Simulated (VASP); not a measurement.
Input of a VASP 6.6.1 run:

Contents of INCAR:

```
PREC = Accurate
ENCUT = 1340
EDIFF = 1E-6
ISMEAR = 0
SIGMA = 0.02
LREAL = False
LASPH = True
NELM = 120
ALGO = Normal
ISIF = 2
LWAVE = False
LCHARG = False
GGA = PS
NBANDS = 28
GGA_COMPAT = False
```

Contents of KPOINTS:

```
regular mesh
0
Gamma
  6 6 6
```

POSCAR

```
BaTiO3
1.0
    3.9499157002      0.0000000000      0.0000000000
    0.0000000000      2.8284515051      2.8386565182
    0.0000000000     -2.8284515051      2.8386565182
Ba Ti O
1 1 3
Direct
    0.0000000000      0.0036318847      0.0036318847
    0.5000000000      0.5164790836      0.5164790836
    0.5000000000      0.9814797485      0.4903218600
    0.5000000000      0.4903218600      0.9814797485
    0.0000000000      0.4879874233      0.4879874233
```

Potentials or basis: VASP PAW PBE potentials, release 64 (Ba_sv, Ti_sv, O_h).

Run with:

```console
$ cat potpaw_PBE.64/Ba_sv/POTCAR potpaw_PBE.64/Ti_sv/POTCAR potpaw_PBE.64/O_h/POTCAR > POTCAR
$ mpirun -np 1 vasp_std > vasp.out
```

**Question.** What does it give for the pressure?

**Answer.** 1.7 GPa.

**Question.** Estimate the largest force.

**Answer.** 0.039 eV/Å.

Forces in eV/Å, atoms in the order of the input:
```
Ba   0.000  0.000 -0.039
Ti   0.000  0.000 -0.023
O    0.000  0.001  0.021
O    0.000 -0.001  0.021
O    0.000  0.000  0.021
```

Caveat: the PAW data sets were made with another functional, which shifts forces and pressure a little.

The PBEsol single point behind this (5 atoms in its input) took 6.1 min on one MPI rank of Intel Xeon Platinum 8259CL (Skylake/Cascade Lake). The host was shared with other jobs.
